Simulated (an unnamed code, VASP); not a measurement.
**Two plane-wave programs on K4BeCl3**

Contents of INCAR:

```
SYSTEM = K4BeCl3
PREC = Accurate
ENCUT = 520
EDIFF = 1E-6
ISMEAR = 0
SIGMA = 0.1
LREAL = .FALSE.
LASPH = .TRUE.
NELM = 80
ALGO = Normal
ISIF = 2
LWAVE = .FALSE.
LCHARG = .FALSE.
GGA = PE
NBANDS = 40
```

The input KPOINTS:

```
Automatic mesh
0
G
  4 4 4
  0 0 0
```

POSCAR

```
K4BeCl3
1.0
   -3.3294614500      3.3294614500      3.3294614500
    3.3294614500     -3.3294614500      3.3294614500
    3.3294614500      3.3294614500     -3.3294614500
K Be Cl
4 1 3
Direct
    0.5000000000      0.5000000000      0.5000000000
    0.0000000000      0.0000000000      0.5000000000
    0.0000000000      0.5000000000      0.0000000000
    0.5000000000      0.0000000000      0.0000000000
    0.0000000000      0.0000000000      0.0000000000
    0.0000000000      0.5000000000      0.5000000000
    0.5000000000      0.0000000000      0.5000000000
    0.5000000000      0.5000000000      0.0000000000
```

Input for the unnamed code:

```yaml
crystal:
  lattice:
    - [-3.32946145, 3.32946145, 3.32946145]
    - [3.32946145, -3.32946145, 3.32946145]
    - [3.32946145, 3.32946145, -3.32946145]
  atoms:
    - { symbol: K, position: [0.5, 0.5, 0.5] }
    - { symbol: K, position: [0.0, 0.0, 0.5] }
    - { symbol: K, position: [0.0, 0.5, 0.0] }
    - { symbol: K, position: [0.5, 0.0, 0.0] }
    - { symbol: Be, position: [0.0, 0.0, 0.0] }
    - { symbol: Cl, position: [0.0, 0.5, 0.5] }
    - { symbol: Cl, position: [0.5, 0.0, 0.5] }
    - { symbol: Cl, position: [0.5, 0.5, 0.0] }
basis:
  ecutwfc: 420
kpoints:
  mp_grid: { grid: [4, 4, 4] }
hamiltonian:
  xc: pbe
scf:
  occupations: { method: gaussian, width: 0.1 }
  lower_state_search: "off"
output:
  forces: true
  stress: true
  eigenvalues: true
```

Alike in both runs: task single point; functional PBE; k mesh 4 × 4 × 4; occupations gaussian, width 0.1 eV; no spin polarisation.

|  | VASP | unnamed code |
| --- | --- | --- |
| version | VASP 6.6.1 | unnamed code |
| potentials or method | VASP PAW PBE potentials, release 64 (K_sv, Be, Cl) | scalar-relativistic, plane waves, PAW |
| plane-wave cutoff (eV) | 520 | 420 |
| valence electrons in the cell | 59 | 59 |

The unnamed code gave:

```
gap on the k mesh at the Fermi level (eV) : none
pressure (GPa)                            : 20.9
```

Task: Estimate VASP's values.

Result: gap on the k mesh at the Fermi level (eV): none; pressure (GPa): 21.2.

A gap of «none» marks a metal or a gap that the smearing closes.

Run times:

|  | unnamed code | VASP |
| --- | --- | --- |
| wall time | 2.5 s | not given |
| run on | 1 thread | 1 core |
| processor | Arm Neoverse V2 | Intel Xeon Platinum 8559C (Emerald Rapids) |
| launch command | `dft run input.yaml --threads 1 --pin off --max-ram 2048MiB --backend cpu --events-out ev --progress --plain --runs-dir out` | `mpirun -np 1 vasp_std > vasp.out` |

Each time is that of a single run on a shared host, so it is rough. A run may also have computed things that aren't shown. The unnamed code was a development build.
